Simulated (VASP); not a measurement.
# AlGa2As3 (I-4m2) in VASP: further runs

Runs on AlGa2As3. Level: PBE. Tasks: single point.

All numbers are computed with VASP 6.6.1; they aren't measurements. Logs are shortened: lines on timing, memory, paths and dates and some standing lists are left out, and cuts for length are marked.

### Step 1. The cell of the first run

Symmetry: I-4m2, No. 119, tetragonal system. Conventional cell: a = 4.059 Å, b = 4.059 Å, c = 17.215 Å, α = 90.00°, β = 90.00°, γ = 90.00°. Al (site symmetry -4m2) has 4 As at 2.48 Å within 3.3 Å. Ga (site symmetry 2mm) has 4 As at 2.49 Å within 3.3 Å. As (site symmetry -4m2) has 4 Ga at 2.49 Å within 3.3 Å. Within 3.3 Å of As (site symmetry 2mm) lie 2 Al at 2.48 Å and 2 Ga at 2.49 Å.

### Step 2. Single point, PBE

INCAR reads:

```
SYSTEM = AlGa2As3
  ALGO = Normal
  EDIFF = 1E-7
  ENCUT = 520
  GGA = PE
  ISIF = 2
  ISMEAR = 0
  LASPH = .TRUE.
  LCHARG = .FALSE.
  LREAL = .FALSE.
  LWAVE = .FALSE.
  NBANDS = 31
  NELM = 60
  PREC = Accurate
  SIGMA = 0.02
```

KPOINTS reads:

```
k-points
0
G
  10 10 10
  0 0 0
```

POSCAR reads:

```
AlGa2As3
1.0
   -2.0296949507      2.0296949507      8.6074885449
    2.0296949507     -2.0296949507      8.6074885449
    2.0296949507      2.0296949507     -8.6074885449
Al Ga As
1 2 3
Direct
    0.0000000000      0.0000000000      0.0000000000
    0.6665587251      0.6665587251      0.0000000000
    0.3334412749      0.3334412749      0.0000000000
    0.2500000000      0.7500000000      0.5000000000
    0.9172482619      0.4172482619      0.5000000000
    0.5827517381      0.0827517381      0.5000000000
```

Potentials or basis: VASP PAW PBE potentials, release 64 (Al, Ga_d, As).

Command:

```bash
$ cat potpaw_PBE.64/Al/POTCAR potpaw_PBE.64/Ga_d/POTCAR potpaw_PBE.64/As/POTCAR > POTCAR
$ mpirun -np 1 vasp_std > vasp.out
```

OUTCAR:

```text
SYSTEM = AlGa2As3
   EDIFF = 1E-7
   ENCUT = 520
   GGA = PE
   ISIF = 2
   ISMEAR = 0
   LASPH = .TRUE.
   LREAL = .FALSE.
   NELM = 60
   PREC = Accurate

 ion  position               nearest neighbor table
   1  0.000  0.000  0.000-   6 2.48   5 2.48   6 2.48   5 2.48
   2  0.667  0.667  0.000-   4 2.49   4 2.49   6 2.49   6 2.49
   3  0.333  0.333  0.000-   4 2.49   4 2.49   5 2.49   5 2.49
   4  0.250  0.750  0.500-   3 2.49   2 2.49   3 2.49   2 2.49
   5  0.917  0.417  0.500-   1 2.48   1 2.48   3 2.49   3 2.49
   6  0.583  0.083  0.500-   1 2.48   1 2.48   2 2.49   2 2.49

  LATTYP: Found a body centered tetragonal cell.
 ALAT       =     4.0593899014
 C/A-ratio  =     4.2407794048

  Lattice vectors:

 A1 = (  -2.0296949507,   2.0296949507,   8.6074885449)
 A2 = (   2.0296949507,  -2.0296949507,   8.6074885449)
 A3 = (   2.0296949507,   2.0296949507,  -8.6074885449)

Analysis of symmetry for initial positions (statically):
=====================================================================
 Subroutine PRICEL returns:
 Original cell was already a primitive cell.

 Routine SETGRP: Setting up the symmetry group for a
 body centered tetragonal supercell.

 Subroutine GETGRP returns: Found  8 space group operations
 (whereof  8 operations were pure point group operations)
 out of a pool of 16 trial point group operations.

The static configuration has the point symmetry D_2d.

Analysis of symmetry for dynamics (positions and initial velocities):
=====================================================================
 Subroutine PRICEL returns:
 Original cell was already a primitive cell.

 Routine SETGRP: Setting up the symmetry group for a
 body centered tetragonal supercell.

 Subroutine GETGRP returns: Found  8 space group operations
 (whereof  8 operations were pure point group operations)
 out of a pool of 16 trial point group operations.

The dynamic configuration has the point symmetry D_2d.

 Subroutine INISYM returns: Found  8 space group operations
 (whereof  8 operations are pure point group operations),
 and found     1 'primitive' translations

----------------------------------------------------------------------------------------

                                     Primitive cell

[... 98 lines left out ...]
   EDIFF  = 0.1E-06   stopping-criterion for ELM
   LREAL  =      F    real-space projection
   EDIFFG = 0.1E-05   stopping-criterion for IOM
   NSW    =      0    number of steps for IOM
   IBRION =     -1    ionic relax: 0-MD 1-quasi-New 2-CG
   NFREE  =      0    steps in history (QN), initial steepest desc. (CG)
   ISIF   =      2    stress and relaxation
   ISYM   =      2    0-nonsym 1-usesym 2-fastsym
   POTIM  = 0.5000    time-step for ionic-motion
   TEBEG  =    0.0;   TEEND  =   0.0 temperature during run
   PSTRESS=    0.0 pullay stress
   NELECT =      44.0000    total number of electrons
   NUPDOWN=      -1.0000    fix difference up-down
   EMIN   =  10.00;   EMAX   =-10.00  energy-range for DOS
   EFERMI =   0.00;   METHOD = LEGACY
   ISMEAR =     0;   SIGMA  =   0.02  broadening in eV -4-tet -1-fermi 0-gaus
   EFERMI_NEDOS =   21; number of points for ismear=-14 and -15
   IALGO  =     38    algorithm
   IMIX   =      4    mixing-type and parameters
     AMIX     =   0.40;   BMIX     =  1.00
     AMIX_MAG =   1.60;   BMIX_MAG =  1.00
  volume/ion in A,a.u.               =      23.64       159.53
  Fermi-wavevector in a.u.,A,eV,Ry     =   1.108221  2.094234 16.710048  1.228154
  Thomas-Fermi vector in A             =   2.244745
   LORBIT       =      0    0 simple, 1 ext, 2 COOP (PROOUT), +10 PAW based schemes
   GGA     = PE    functional components
   LHFCALC =     F    Hartree Fock is set to
   AEXX    =    0.0000 exact exchange contribution
   IVDW    =     0    specifies the selected vdW correction
   LEPSILON=     F    determine dielectric tensor
   LRPA    =     F    only Hartree local field effects (RPA)
 non-spin polarized calculation
 Gauss-broadening in eV      SIGMA  =   0.02
  energy-cutoff  :      520.00
  volume of cell :      141.84
 maximum number of plane-waves:      3872
 NGX is ok and might be reduce to    70

 number of electron      44.0000007 magnetization

 Free energy of the ion-electron system (eV)
  ---------------------------------------------------
  ext. energy  EPLUGINS =         0.00000000
  ---------------------------------------------------
  free energy    TOTEN  =       -25.92593353 eV

  energy without entropy =      -25.92593353  energy(sigma->0) =      -25.92593353

 E-fermi :   3.6593     XC(G=0):  -9.2174

 val. band max:        3.5214191997   @ k =   0.0000   0.0000   0.0000
 cond. band min:       4.1644684252   @ k =   0.0000   0.0000   0.0000
 fundamental gap:      0.6430492255
 Fermi energy:         3.6592712420

 k-point     1 :       0.0000    0.0000    0.0000
  band No.  band energies     occupation
      1     -11.1557      2.00000
      2     -11.1071      2.00000
      3     -11.0731      2.00000
      4     -11.0731      2.00000
      5     -11.0525      2.00000
      6     -11.0525      2.00000
[... 805 lines left out ...]
     30       9.5712      0.00000
     31      10.2239      0.00000

 [... further k-points ...]

------------------------ aborting loop because EDIFF is reached ----------------------------------------

  FORCE on cell =-STRESS in cart. coord.  units (eV):
  Direction    XX          YY          ZZ          XY          YZ          ZX
  --------------------------------------------------------------------------------------
  -------------------------------------------------------------------------------------
  Total        0.1537397      0.1537397      0.1246199      0.0000000      0.0000000      0.0000000
  in kB        1.7365955      1.7365955      1.4076675      0.0000000      0.0000000      0.0000000
  external PRESSURE =       1.6269528 kB  Pullay stress =       0.0000000 kB

 VOLUME and BASIS-vectors are now :
 -----------------------------------------------------------------------------
  energy-cutoff  :      520.00
  volume of cell :      141.84
      direct lattice vectors                 reciprocal lattice vectors
    -2.029694951  2.029694951  8.607488545     0.000000000  0.246342437  0.058088953
     2.029694951 -2.029694951  8.607488545     0.246342437  0.000000000  0.058088953
     2.029694951  2.029694951 -8.607488545     0.246342437  0.246342437  0.000000000

 POSITION                                       TOTAL-FORCE (eV/Angst)
 -----------------------------------------------------------------------------------
      0.00000      0.00000      0.00000        -0.000000      0.000000     -0.000000
      0.00000      0.00000     11.47479         0.000000     -0.000000      0.000751
      0.00000      0.00000      5.74018         0.000000     -0.000000     -0.000751
      2.02969     -0.00000      4.30374        -0.000000      0.000000     -0.000000
      0.00000      2.02969      7.18292        -0.000000      0.000000      0.001093
      0.00000      2.02969      1.42457        -0.000000      0.000000     -0.001093
 -----------------------------------------------------------------------------------
    total drift:                                0.000001     -0.000001      0.000000

  FREE ENERGIE OF THE ION-ELECTRON SYSTEM (eV)
  ---------------------------------------------------
  free  energy   TOTEN  =       -25.9259335293 eV

  energy  without entropy=      -25.9259335293  energy(sigma->0) =      -25.92593353
```

Wall time 33 min (1 thread of Intel Xeon Platinum 8259CL at 2.50GHz (Skylake/Cascade Lake), shared host); peak memory 0.92 GiB.

Results:

```
Free energy            : -25.9259 eV
Pressure               : 0.2 GPa
Band gap on the k mesh : 0.64 eV
```

Levels at points of the mesh, in eV from the valence-band top:
| k point | band 20 | band 21 | band 22 | band 23 | band 24 | band 25 |
| --- | --- | --- | --- | --- | --- | --- |
| (0.00, 0.00, 0.00) | -0.02 | 0.00 | 0.00 | 0.64 | 1.63 | 1.97 |
| (0.50, 0.00, 0.00) | -1.00 | -0.98 | -0.95 | 1.18 | 2.47 | 2.82 |
| (0.50, 0.50, 0.00) | -2.85 | -2.37 | -2.37 | 1.52 | 1.80 | 3.11 |
| (0.50, 0.50, 0.50) | -0.96 | -0.79 | -0.79 | 1.51 | 1.82 | 2.46 |

Caveat: semilocal functionals underestimate gaps, and a narrow one can read as zero. A k mesh can miss the band edges.

### Step 3. Single point, PBE

INCAR reads:

```
  PREC = Accurate
  ENCUT = 500
  EDIFF = 1E-6
  ISMEAR = -4
  SIGMA = 0.02
  LREAL = False
  LASPH = True
  NELM = 120
  ALGO = Normal
  ISIF = 2
  LWAVE = False
  LCHARG = False
  GGA = PE
  NBANDS = 31
  GGA_COMPAT = False
```

KPOINTS reads:

```
Automatic mesh
0
Gamma
  10 10 10
```

POSCAR is that of step 2.

Potentials or basis: VASP PAW PBE potentials, release 64 (Al, Ga_d, As).

Command:

```bash
$ cat potpaw_PBE.64/Al/POTCAR potpaw_PBE.64/Ga_d/POTCAR potpaw_PBE.64/As/POTCAR > POTCAR
$ mpirun -np 1 vasp_std > vasp.out
```

Wall time 35 min (1 thread of Oxide Virtual Turin-like, shared host); peak memory 0.89 GiB.

It converged, with:

```yaml
Free_energy: -25.9256 eV
Pressure: 0.2 GPa
Band_gap_on_the_k_mesh: 0.64 eV
```

Levels at points of the mesh, in eV from the valence-band top:
```
           k point  band 19  band 20  band 21  band 22  band 23  band 24  band 25  band 26
(0.00, 0.00, 0.00)    -1.92    -0.02     0.00     0.00     0.64     1.63     1.97     2.72
(0.50, 0.00, 0.00)    -1.10    -1.00    -0.98    -0.95     1.18     2.47     2.82     4.50
(0.50, 0.50, 0.00)    -2.86    -2.85    -2.37    -2.37     1.52     1.80     3.11     3.39
(0.50, 0.50, 0.50)    -0.96    -0.96    -0.79    -0.79     1.51     1.82     2.46     2.94
```

Caveat: semilocal functionals underestimate gaps, and a narrow one can read as zero. A k mesh can miss the band edges.
